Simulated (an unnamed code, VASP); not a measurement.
## BaZrO3: VASP beside the unnamed code

INCAR

```
SYSTEM = BaZrO3
PREC = Accurate
ENCUT = 520
EDIFF = 1E-6
ISMEAR = -1
SIGMA = 0.02
LREAL = .False.
LASPH = .True.
NELM = 80
ALGO = Normal
ISIF = 2
LWAVE = .False.
LCHARG = .False.
GGA = PE
NBANDS = 28
```

Contents of KPOINTS:

```
regular mesh
0
Gamma
  6 6 6
  0 0 0
```

POSCAR

```
BaZrO3
1.0
    4.2053517891     -0.0576133195      0.0000000000
   -0.0576133195      4.2053517891      0.0000000000
    0.0000000000      0.0000000000      4.2053517891
Ba Zr O
1 1 3
Direct
    0.0000000000      0.0000000000      0.0000000000
    0.5000000000      0.5000000000      0.5000000000
    0.0000000000      0.5000000000      0.5000000000
    0.5000000000      0.0000000000      0.5000000000
    0.5000000000      0.5000000000      0.0000000000
```

Input for the unnamed code:

```yaml
crystal:
  lattice:
    - [4.2053517891, -0.0576133195, 0.0]
    - [-0.0576133195, 4.2053517891, 0.0]
    - [0.0, 0.0, 4.2053517891]
  atoms:
    - { symbol: Ba, position: [0.0, 0.0, 0.0] }
    - { symbol: Zr, position: [0.5, 0.5, 0.5] }
    - { symbol: O, position: [0.0, 0.5, 0.5] }
    - { symbol: O, position: [0.5, 0.0, 0.5] }
    - { symbol: O, position: [0.5, 0.5, 0.0] }
kpoints:
  mp_grid: { grid: [6, 6, 6] }
  band_path:
    path: [[0.0, 0.0, 0.0], [0.0, 0.5, 0.0], [0.5, 0.5, 0.0], [0.5, 0.5, 0.5]]
    npoints: 1
hamiltonian:
  xc: pbe
scf:
  occupations: { method: fermi_dirac, width: 0.02 }
  n_extra_bands: 5
output:
  forces: true
  stress: true
  eigenvalues: true
  write_density: true
  write_potential: true
  elf: true
  volumetric_format: npy
```

Change from the starting cell: shear_xy strain -2.7%.

Alike in both runs: task single point; functional PBE; k mesh 6 × 6 × 6; occupations fermi-dirac, width 0.02 eV; no spin polarisation.

|  | VASP | unnamed code |
| --- | --- | --- |
| version | VASP 6.6.1 | unnamed code |
| potentials or method | VASP PAW PBE potentials, release 64 (Ba_sv, Zr_sv, O) | plane waves, PAW |
| plane-wave cutoff (eV) | 520 | 420 |
| valence electrons in the cell | 40 | 40 |

```csv
,VASP,unnamed code,unnamed code less VASP
gap on the k mesh at the Fermi level (eV),3.05,3.10,+0.048
pressure (GPa),3.5,2.4,-1.01
"traceless stress, the component that is largest in VASP (GPa)",2.40,2.33,-0.069
```

Neither program's run includes spin-orbit coupling.

How long it took:

|  | VASP | unnamed code |
| --- | --- | --- |
| wall time | not given | 1.4 s |
| run on | 1 core | 4 threads |
| processor | Intel Xeon Platinum 8488C (Sapphire Rapids) | Intel Xeon Platinum 8488C (Sapphire Rapids) |
| launch command | `mpirun -np 1 vasp_std > vasp.out` | `dft run input.yaml --threads 4 --pin off --max-ram 4608MiB --backend cpu --events-out ev --progress --plain --runs-dir out` |

Each time is that of a single run on a host shared with other jobs, which can slow it. A time includes anything else that the run computed. The unnamed code was a development build.
